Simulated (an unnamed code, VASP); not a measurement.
# Ga3Te2O in VASP and in the unnamed code

INCAR

```
SYSTEM = Ga3Te2O
PREC     = Accurate       ! precision mode
ENCUT    = 600            ! plane-wave cutoff, eV
EDIFF    = 1E-6           ! SCF threshold, eV
ISMEAR   = 0              ! smearing method
SIGMA    = 0.1            ! smearing width, eV
LREAL    = .FALSE.        ! projectors in reciprocal space
LASPH    = .TRUE.         ! aspherical terms in the spheres
NELM     = 60             ! most SCF steps
ALGO     = Normal         ! electronic algorithm
ISIF     = 3              ! what is computed and relaxed
LWAVE    = .FALSE.        ! write WAVECAR
LCHARG   = .FALSE.        ! write CHGCAR
GGA      = PE             ! functional
IBRION   = 2              ! ionic algorithm
NSW      = 100            ! ionic steps
EDIFFG   = -0.01          ! ionic threshold
```

File KPOINTS:

```
regular mesh
0
G
  6 6 10
  0 0 0
```

File POSCAR:

```
Ga3Te2O
1.0
    6.8546157020      0.0000000000      0.0000000000
   -3.4273078510      5.9362713311      0.0000000000
    0.0000000000      0.0000000000      4.2325319520
Ga Te O
3 2 1
Direct
    0.5000000000      0.0000000000      0.5000000000
    0.5000000000      0.5000000000      0.5000000000
    0.0000000000      0.5000000000      0.5000000000
    0.3333333333      0.6666666667      0.0000000000
    0.6666666667      0.3333333333      0.0000000000
    0.0000000000      0.0000000000      0.0000000000
```

Input for the unnamed code:

```yaml
crystal:
  lattice:
    - [6.854615702, 0.0, 0.0]
    - [-3.427307851, 5.9362713311, 0.0]
    - [0.0, 0.0, 4.232531952]
  atoms:
    - { symbol: Ga, position: [0.5, 0.0, 0.5] }
    - { symbol: Ga, position: [0.5, 0.5, 0.5] }
    - { symbol: Ga, position: [0.0, 0.5, 0.5] }
    - { symbol: Te, position: [0.3333333333, 0.6666666667, 0.0] }
    - { symbol: Te, position: [0.6666666667, 0.3333333333, 0.0] }
    - { symbol: O, position: [0.0, 0.0, 0.0] }
basis:
  ecutwfc: 420
kpoints:
  mp_grid: { grid: [6, 6, 10] }
hamiltonian:
  xc: pbe
scf:
  occupations: { method: gaussian, width: 0.1 }
output:
  forces: true
  stress: true
  eigenvalues: true
  write_density: true
  write_potential: true
  elf: true
  volumetric_format: npy
relax:
  adjacent_minimum: "off"
  f_tol: 0.01
  max_steps: 80
  cell: { stress_tol: 0.05 }
```

Change from the starting cell: species swapped into the DyB2Ru3 type (P6/mmm, No. 191).

Alike in both runs: task relaxation of cell and atoms; functional PBE; k mesh 6 × 6 × 10; occupations gaussian, width 0.1 eV; no spin polarisation.

|  | VASP | unnamed code |
| --- | --- | --- |
| version | VASP 6.6.1 | unnamed code |
| potentials or method | VASP PAW PBE potentials, release 64 (Ga_d, Te, O) | scalar-relativistic, plane waves, PAW |
| plane-wave cutoff (eV) | 600 | 420 |
| valence electrons in the cell | 57 | 77 |

|  | VASP | unnamed code | unnamed code less VASP |
| --- | --- | --- | --- |
| gap on the k mesh at the Fermi level, each at its own relaxed structure (eV) | none | none | - |
| relaxed volume (Å³/atom) | 28.97 | 28.93 | -0.034 |
| relaxed length of the cell vector where the two differ most in proportion (Å) | 6.922 | 6.915 | -0.0066 |

A gap of «none» marks a metal or a gap that the smearing closes. VASP's potentials hold 57 valence electrons a cell and the unnamed code's 77, so a difference there can come from the potentials and not from the codes.

Neither program's run includes spin-orbit coupling.

Cost of the runs:

- unnamed code: 241 s of wall time on 1 thread of an Intel Xeon at 2.5 GHz (Skylake/Cascade Lake), started by `dft run input.yaml --threads 1 --pin off --max-ram 2560MiB --backend cpu --events-out ev --progress --plain --runs-dir out`.

Each time is that of a single run on a shared host, so it is rough. The unnamed code's time covers its whole relaxation, of 5 steps. The unnamed code was a development build. These times show the scale of the cost.
